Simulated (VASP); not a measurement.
N:

```xyz
4
Lattice="4.0841 0.0000 0.0000 0.0000 4.0841 0.0000 0.0000 0.0000 5.3459" Properties=species:S:1:pos:R:3 pbc="T T T"
N     1.6511    2.4330    2.6730
N     0.3909    0.3909    0.0000
N     2.4330    1.6511    2.6730
N     3.6931    3.6931    0.0000
```

Base run:

* Program: VASP 6.6.1
* Functional: PBE-based screened hybrid with 25 % exact exchange
* Potentials or basis: VASP PAW PBE potentials, release 64 (N)
* Cutoff: 520 eV
* k mesh: 4 × 4 × 3
* Occupations: fermi-dirac, width 0.05 eV
* Spin: no spin polarisation

Its results: band gap on the k mesh 8.85 eV (least direct gap 9.06 eV); pressure -0.5 GPa; largest force 0.566 eV/Å.

Problem. After a change of settings the same cell gave: band gap on the k mesh 9.19 eV (least direct gap 9.40 eV); pressure -0.6 GPa; largest force 0.607 eV/Å. Which change was it?
A. functional from PBE-based screened hybrid with 25 % exact exchange to r2SCAN-based global hybrid with 10 % exact exchange; share of exact exchange from 0.25 to 0.1
B. screening parameter from 0.3 1/Å to 0.2 1/Å
C. potentials or basis from VASP PAW PBE potentials, release 64 (N) to VASP PAW PBE potentials, release 64 (N_h); cutoff from 520 eV to 1000 eV; screening parameter from 0.3 1/Å to 0.4 1/Å

Solution. B.

Caveats: the standard files for N, O and F lose accuracy on very short bonds; this functional lacks dispersion, which holds the molecules together, so the pressure and a relaxed volume are unreliable; the PAW data sets were made with another functional, which shifts forces and pressure a little.

Time and hardware: 4 timed runs behind this (inputs of 4 atoms) took 4.1 to 17 min of wall time each, on one MPI rank of various Intel Xeon processors. Launch command: `mpirun -np 1 vasp_std > vasp.out`. The hosts were shared with other jobs, which can slow a run.
